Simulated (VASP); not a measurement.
# Mo2W (P4_2/nmc) in VASP: single point with PBE

Aim: the single point of Mo2W with PBE.

All numbers are computed with VASP 6.6.1; they aren't measurements. Logs are shortened: lines on timing, memory, paths and dates and some standing lists are left out, and cuts for length are marked.

**1. The cell of the first run**

Symmetry: P4_2/nmc, No. 137, tetragonal system. Conventional cell: a = 2.894 Å, b = 2.894 Å, c = 12.378 Å, α = 90.00°, β = 90.00°, γ = 90.00°. Mo (site symmetry 2mm) has 2 W at 2.62 Å and 8 Mo at 2.73 to 2.89 Å within 3.5 Å. Within 3.5 Å of W (site symmetry -4m2) lie 4 Mo at 2.62 Å and 4 W at 2.89 Å.

The cell was generated, and may not be a known phase.

**2. Single point, PBE**

The input, INCAR:

```
PREC = Accurate ; ENCUT = 500
EDIFF = 1E-6 ; ISMEAR = 0
SIGMA = 0.2 ; LREAL = F
LASPH = T ; NELM = 120
ALGO = Normal ; ISIF = 2
LWAVE = F ; LCHARG = F
GGA = PE ; NBANDS = 51
GGA_COMPAT = F
```

The input, KPOINTS:

```
regular mesh
0
Gamma
  5 5 2
```

The input, POSCAR:

```
Mo2W
1.0
    2.8944850487      0.0000000000      0.0000000000
    0.0000000000      2.8944850487      0.0000000000
    0.0000000000      0.0000000000     12.3781230403
Mo W
4 2
Direct
    0.0000000000      0.5000000000      0.1768183053
    0.0000000000      0.5000000000      0.6768183053
    0.5000000000      0.0000000000      0.3231816947
    0.5000000000      0.0000000000      0.8231816947
    0.0000000000      0.0000000000      0.0000000000
    0.5000000000      0.5000000000      0.5000000000
```

Potentials or basis: VASP PAW PBE potentials, release 64 (Mo_sv, W_sv).

The run is started by

```sh
> cat potpaw_PBE.64/Mo_sv/POTCAR potpaw_PBE.64/W_sv/POTCAR > POTCAR
> mpirun -np 1 vasp_std > vasp.out
```

OUTCAR:

```text
PREC = Accurate
   ENCUT = 500
   EDIFF = 1E-6
   ISMEAR = 0
   LREAL = F
   LASPH = T
   NELM = 120
   ISIF = 2
   GGA = PE

 ion  position               nearest neighbor table
   1  0.000  0.500  0.177-   5 2.62   5 2.62   3 2.73   3 2.73   3 2.73   3 2.73
   2  0.000  0.500  0.677-   6 2.62   6 2.62   4 2.73   4 2.73   4 2.73   4 2.73
   3  0.500  0.000  0.323-   6 2.62   6 2.62   1 2.73   1 2.73   1 2.73   1 2.73
   4  0.500  0.000  0.823-   5 2.62   5 2.62   2 2.73   2 2.73   2 2.73   2 2.73
   5  0.000  0.000  0.000-   1 2.62   4 2.62   1 2.62   4 2.62
   6  0.500  0.500  0.500-   2 2.62   3 2.62   3 2.62   2 2.62

  LATTYP: Found a simple tetragonal cell.
 ALAT       =     2.8944850487
 C/A-ratio  =     4.2764508477

  Lattice vectors:

 A1 = (   2.8944850487,   0.0000000000,   0.0000000000)
 A2 = (   0.0000000000,   2.8944850487,   0.0000000000)
 A3 = (   0.0000000000,   0.0000000000,  12.3781230403)

Analysis of symmetry for initial positions (statically):
=====================================================================
 Subroutine PRICEL returns:
 Original cell was already a primitive cell.

 Routine SETGRP: Setting up the symmetry group for a
 simple tetragonal supercell.

 Subroutine GETGRP returns: Found 16 space group operations
 (whereof  8 operations were pure point group operations)
 out of a pool of 16 trial point group operations.

The static configuration has the point symmetry D_2d.
 The point group associated with its full space group is D_4h.

Analysis of symmetry for dynamics (positions and initial velocities):
=====================================================================
 Subroutine PRICEL returns:
 Original cell was already a primitive cell.

 Routine SETGRP: Setting up the symmetry group for a
 simple tetragonal supercell.

 Subroutine GETGRP returns: Found 16 space group operations
 (whereof  8 operations were pure point group operations)
 out of a pool of 16 trial point group operations.

The dynamic configuration has the point symmetry D_2d.
 The point group associated with its full space group is D_4h.

 Subroutine INISYM returns: Found 16 space group operations
 (whereof  8 operations are pure point group operations),
 and found     1 'primitive' translations

----------------------------------------------------------------------------------------

                                     Primitive cell

  volume of cell :     103.7045

  direct lattice vectors                    reciprocal lattice vectors
     2.894485049  0.000000000  0.000000000     0.345484597  0.000000000  0.000000000
     0.000000000  2.894485049  0.000000000     0.000000000  0.345484597  0.000000000
     0.000000000  0.000000000 12.378123040     0.000000000  0.000000000  0.080787693

  length of vectors
     2.894485049  2.894485049 12.378123040     0.345484597  0.345484597  0.080787693

  position of ions in fractional coordinates (direct lattice)
     0.000000000  0.500000000  0.176818305
     0.000000000  0.500000000  0.676818305
     0.500000000  0.000000000  0.323181695
     0.500000000  0.000000000  0.823181695
     0.000000000  0.000000000  0.000000000
     0.500000000  0.500000000  0.500000000

  ion indices of the primitive-cell ions
   primitive index   ion index
                 1           1
                 2           2
                 3           3
                 4           4
                 5           5
                 6           6

----------------------------------------------------------------------------------------

 KPOINTS: regular mesh

Automatic generation of k-mesh.
 Grid dimensions read from file:
 generate k-points for:    5    5    2

 Generating k-lattice:

  Cartesian coordinates                     Fractional coordinates (reciprocal lattice)
     0.069096919  0.000000000  0.000000000     0.200000000  0.000000000  0.000000000
     0.000000000  0.069096919  0.000000000     0.000000000  0.200000000  0.000000000
     0.000000000  0.000000000  0.040393846     0.000000000  0.000000000  0.500000000

  Length of vectors
     0.069096919  0.069096919  0.040393846

  Shift w.r.t. Gamma in fractional coordinates (k-lattice)
     0.000000000  0.000000000  0.000000000

 Subroutine IBZKPT returns following result:
 ===========================================

 Found     12 irreducible k-points:

 Following reciprocal coordinates:
            Coordinates               Weight
  0.000000  0.000000  0.000000      1.000000
  0.200000  0.000000  0.000000      4.000000
  0.400000  0.000000  0.000000      4.000000
  0.200000  0.200000  0.000000      4.000000
  0.400000  0.200000  0.000000      8.000000
  0.400000  0.400000  0.000000      4.000000
  0.000000  0.000000  0.500000      1.000000
  0.200000  0.000000  0.500000      4.000000
  0.400000  0.000000  0.500000      4.000000
  0.200000  0.200000  0.500000      4.000000
  0.400000  0.200000  0.500000      8.000000
  0.400000  0.400000  0.500000      4.000000
   k-points           NKPTS =     12   k-points in BZ     NKDIM =     12   number of bands    NBANDS=     51
   number of dos      NEDOS =    301   number of ions     NIONS =      6
   total plane-waves  NPLWV =  51840
   dimension x,y,z NGX =    24 NGY =   24 NGZ =   90
   dimension x,y,z NGXF=    48 NGYF=   48 NGZF=  180
   ions per type =               4   2
   NGX,Y,Z   is equivalent  to a cutoff of  13.78, 13.78, 12.09 a.u.
   NGXF,Y,Z  is equivalent  to a cutoff of  27.57, 27.57, 24.18 a.u.
 SYSTEM =  unknown system
   PREC   = accura    normal or accurate (medium, high low for compatibility)
   ISTART =      0    job   : 0-new  1-cont  2-samecut
   ICHARG =      2    charge: 1-file 2-atom 10-const
   ISPIN  =      1    spin polarized calculation?
   LNONCOLLINEAR =      F non collinear calculations
   LSORBIT =      F    spin-orbit coupling
   LASPH  =      T    aspherical Exc in radial PAW
   ENCUT  =  500.0 eV  36.75 Ry    6.06 a.u.   5.28  5.28 22.57*2*pi/ulx,y,z
   NELM   =    120;   NELMIN=  2; NELMDL= -5     # of ELM steps
   EDIFF  = 0.1E-05   stopping-criterion for ELM
   LREAL  =      F    real-space projection
   EDIFFG = 0.1E-04   stopping-criterion for IOM
   NSW    =      0    number of steps for IOM
   IBRION =     -1    ionic relax: 0-MD 1-quasi-New 2-CG
   NFREE  =      0    steps in history (QN), initial steepest desc. (CG)
   ISIF   =      2    stress and relaxation
   ISYM   =      2    0-nonsym 1-usesym 2-fastsym
   POTIM  = 0.5000    time-step for ionic-motion
   TEBEG  =    0.0;   TEEND  =   0.0 temperature during run
   PSTRESS=    0.0 pullay stress
   NELECT =      84.0000    total number of electrons
   NUPDOWN=      -1.0000    fix difference up-down
   EMIN   =  10.00;   EMAX   =-10.00  energy-range for DOS
   EFERMI =   0.00;   METHOD = LEGACY
   ISMEAR =     0;   SIGMA  =   0.20  broadening in eV -4-tet -1-fermi 0-gaus
   EFERMI_NEDOS =   21; number of points for ismear=-14 and -15
   IALGO  =     38    algorithm
   IMIX   =      4    mixing-type and parameters
     AMIX     =   0.40;   BMIX     =  1.00
     AMIX_MAG =   1.60;   BMIX_MAG =  1.00
  volume/ion in A,a.u.               =      17.28       116.64
  Fermi-wavevector in a.u.,A,eV,Ry     =   1.526050  2.883817 31.685640  2.328829
  Thomas-Fermi vector in A             =   2.634137
   LORBIT       =      0    0 simple, 1 ext, 2 COOP (PROOUT), +10 PAW based schemes
   GGA     = PE    functional components
   LHFCALC =     F    Hartree Fock is set to
   AEXX    =    0.0000 exact exchange contribution
   IVDW    =     0    specifies the selected vdW correction
   LEPSILON=     F    determine dielectric tensor
   LRPA    =     F    only Hartree local field effects (RPA)
 non-spin polarized calculation
 Gauss-broadening in eV      SIGMA  =   0.20
  energy-cutoff  :      500.00
  volume of cell :      103.70
 maximum number of plane-waves:      2661
 NGX is ok and might be reduce to    24
   NGX = 11   NGY = 11   NGZ = 45

 number of electron      83.9999994 magnetization

 Free energy of the ion-electron system (eV)
  ---------------------------------------------------
  ext. energy  EPLUGINS =         0.00000000
  ---------------------------------------------------
  free energy    TOTEN  =       -64.31924322 eV

  energy without entropy =      -64.20150961  energy(sigma->0) =      -64.26037641

 E-fermi :  10.5247     XC(G=0): -12.8188

 val. band max:       10.5242460021   @ k =   0.4000   0.0000   0.0000
 cond. band min:      10.5411243474   @ k =   0.2000   0.2000   0.0000
 fundamental gap:      0.0168783453
 Fermi energy:        10.5247321738

 k-point     1 :       0.0000    0.0000    0.0000
  band No.  band energies     occupation
      1     -63.3976      2.00000
      2     -63.3975      2.00000
      3     -50.1226      2.00000
      4     -50.1205      2.00000
      5     -49.9006      2.00000
      6     -49.8985      2.00000
[... 43 lines left out ...]
     50      13.0520      0.00000
     51      13.0520      0.00000

 k-point     2 :       0.2000    0.0000    0.0000
  band No.  band energies     occupation
      1     -63.3874      2.00000
      2     -63.3874      2.00000
      3     -50.0814      2.00000
      4     -50.0797      2.00000
      5     -49.9012      2.00000
      6     -49.8994      2.00000
[... 43 lines left out ...]
     50      12.2314      0.00000
     51      12.6951      0.00000

 k-point     3 :       0.4000    0.0000    0.0000
  band No.  band energies     occupation
      1     -63.3708      2.00000
      2     -63.3708      2.00000
      3     -49.9929      2.00000
      4     -49.9917      2.00000
      5     -49.9237      2.00000
      6     -49.9224      2.00000
[... 43 lines left out ...]
     50      12.1925      0.00000
     51      13.4780      0.00000
[... 379 lines left out ...]
 k-point    11 :       0.4000    0.2000    0.5000
  band No.  band energies     occupation
      1     -63.3608      2.00000
      2     -63.3608      2.00000
      3     -49.9662      2.00000
      4     -49.9656      2.00000
      5     -49.9100      2.00000
      6     -49.9093      2.00000
[... 43 lines left out ...]
     50      12.9860      0.00000
     51      13.3345      0.00000

 k-point    12 :       0.4000    0.4000    0.5000
  band No.  band energies     occupation
      1     -63.3445      2.00000
      2     -63.3445      2.00000
      3     -49.9162      2.00000
      4     -49.9162      2.00000
      5     -49.8946      2.00000
      6     -49.8946      2.00000
[... 43 lines left out ...]
     50      13.8233      0.00000
     51      14.2487      0.00000

------------------------ aborting loop because EDIFF is reached ----------------------------------------

  FORCE on cell =-STRESS in cart. coord.  units (eV):
  Direction    XX          YY          ZZ          XY          YZ          ZX
  --------------------------------------------------------------------------------------
  -------------------------------------------------------------------------------------
  Total        0.2153407      0.2153407      0.6161449      0.0000000     -0.0000000      0.0000000
  in kB        3.3268957      3.3268957      9.5191034      0.0000000     -0.0000000      0.0000000
  external PRESSURE =       5.3909649 kB  Pullay stress =       0.0000000 kB

 VOLUME and BASIS-vectors are now :
 -----------------------------------------------------------------------------
  energy-cutoff  :      500.00
  volume of cell :      103.70
      direct lattice vectors                 reciprocal lattice vectors
     2.894485049  0.000000000  0.000000000     0.345484597  0.000000000  0.000000000
     0.000000000  2.894485049  0.000000000     0.000000000  0.345484597  0.000000000
     0.000000000  0.000000000 12.378123040     0.000000000  0.000000000  0.080787693

 POSITION                                       TOTAL-FORCE (eV/Angst)
 -----------------------------------------------------------------------------------
      0.00000      1.44724      2.18868         0.000000      0.000000      0.036407
      0.00000      1.44724      8.37774         0.000000      0.000000      0.036407
      1.44724      0.00000      4.00038        -0.000000      0.000000     -0.036407
      1.44724      0.00000     10.18944        -0.000000     -0.000000     -0.036407
      0.00000      0.00000      0.00000         0.000000     -0.000000     -0.000000
      1.44724      1.44724      6.18906        -0.000000      0.000000     -0.000000
 -----------------------------------------------------------------------------------
    total drift:                                0.000000      0.000000     -0.000000

  FREE ENERGIE OF THE ION-ELECTRON SYSTEM (eV)
  ---------------------------------------------------
  free  energy   TOTEN  =       -64.3192432169 eV

  energy  without entropy=      -64.2015096088  energy(sigma->0) =      -64.26037641
```

It took 46 s on 1 thread of Intel Xeon (Emerald Rapids), shared host; peak memory 0.24 GiB.

Results:

| Property | Result |
| --- | --- |
| Free energy | -64.3192 eV |
| Pressure | 0.5 GPa |
| Largest force | 0.036 eV/Å |
| Band gap on the k mesh | zero (bands 42 and 43 overlap by 1.40 eV) |

Forces in eV/Å, atoms in the order of the input:
```
Mo   0.000  0.000  0.036
Mo   0.000  0.000  0.036
Mo   0.000  0.000 -0.036
Mo   0.000  0.000 -0.036
W    0.000  0.000  0.000
W    0.000  0.000  0.000
```

Caveat: the k points lie up to 0.43 Å⁻¹ apart, too coarse for converged energies and pressures of a metal; spin-orbit coupling is left out, which moves the levels of the heavy elements.
